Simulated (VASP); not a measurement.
Here is a VASP 6.6.1 calculation.

Contents of INCAR:

```
SYSTEM = In2BAs3
  ALGO = Normal
  EDIFF = 1E-7
  ENCUT = 520
  GGA = PE
  ISIF = 2
  ISMEAR = 1
  LASPH = .True.
  LCHARG = .True.
  LELF = .True.
  LREAL = .False.
  LVHAR = .True.
  LWAVE = .False.
  NBANDS = 31
  NELM = 80
  PREC = Accurate
  SIGMA = 0.1
```

KPOINTS

```
Automatic mesh
0
Gamma
  12 12 4
  0.5 0.5 0.5
```

File POSCAR:

```
In2BAs3
1.0
    3.2321804694      0.0000000000      0.0000000000
    0.0000000000      3.2321804694      0.0000000000
    0.0000000000      0.0000000000     12.3184521940
In B As
2 1 3
Direct
    0.5000000000      0.0000000000      0.7864624704
    0.0000000000      0.5000000000      0.2135375296
    0.5000000000      0.5000000000      0.0000000000
    0.5000000000      0.0000000000      0.4477031045
    0.0000000000      0.5000000000      0.5522968955
    0.0000000000      0.0000000000      0.0000000000
```

Potentials or basis: VASP PAW PBE potentials, release 64 (In_d, B, As).

Command:

```bash
$ cat potpaw_PBE.64/In_d/POTCAR potpaw_PBE.64/B/POTCAR potpaw_PBE.64/As/POTCAR > POTCAR
$ mpirun -np 1 vasp_std > vasp.out
```

(1) Estimate the band gap on the k mesh.

(2) Estimate the largest force.

## Answers

(1) zero (bands 22 and 23 overlap by 3.08 eV).

(2) 0.143 eV/Å.

Caveat: spin-orbit coupling is left out, which moves the levels of the heavy elements.

Time and hardware: the PBE single point behind this (6 atoms in its input) took 98 s of wall time on one MPI rank of AMD EPYC 9R45 (Zen 5). The host was shared, so the time is rough.
